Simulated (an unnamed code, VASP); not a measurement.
**Two plane-wave programs on HfSbH5**

```
Hf Sb H
1.0
     2.59690    1.49932    4.29102
    -2.59690    1.49932    4.29102
     0.00000   -2.99864    4.29102
Hf Sb H
1 1 5
Direct
  0.00000 0.00000 0.00000
  0.50000 0.50000 0.50000
  0.80986 0.80986 0.80986
  0.19014 0.19014 0.19014
  0.00000 0.00000 0.50000
  0.50000 0.00000 0.00000
  0.00000 0.50000 0.00000
```

Alike in both runs: task relaxation of cell and atoms; functional PBE; k mesh 6 × 6 × 6; occupations gaussian, width 0.1 eV; no spin polarisation.

```csv
,VASP,unnamed code
version,VASP 6.6.1,unnamed code
potentials or method,"VASP PAW PBE potentials, release 64 (Hf_pv, Sb, H), cutoff 600 eV","scalar-relativistic, plane waves, PAW"
valence electrons in the cell,20,46
```

```csv
,VASP,unnamed code,unnamed code less VASP
"gap on the k mesh at the Fermi level, each at its own relaxed structure (eV)",none,none,-
relaxed volume (Å³/atom),9.25,9.37,+0.117
relaxed cell length with the largest relative difference (Å),4.163,4.173,+0.0093
```

A gap of «none» marks a metal or a gap that the smearing closes. VASP's potentials hold 20 valence electrons a cell and the unnamed code's 46, so a difference there can come from the potentials and not from the codes.

Spin-orbit coupling is off throughout. Noted on VASP's run: the volume moved by over 15 %.

Run times:

|  | VASP | unnamed code |
| --- | --- | --- |
| wall time | not given | 31 s |
| run on | 1 core | 1 thread |
| processor | virtual AMD Turin | Intel Xeon Platinum 8488C (Sapphire Rapids) |
| launch command | `mpirun -np 1 vasp_std > vasp.out` | `dft run input.yaml --threads 1 --pin off --max-ram 2560MiB --backend cpu --events-out ev --progress --plain --runs-dir out` |

Each time is that of a single run on a shared host, so it is rough. The unnamed code's time covers its whole relaxation, of 10 steps. The unnamed code was a development build. These times show the scale of the cost.
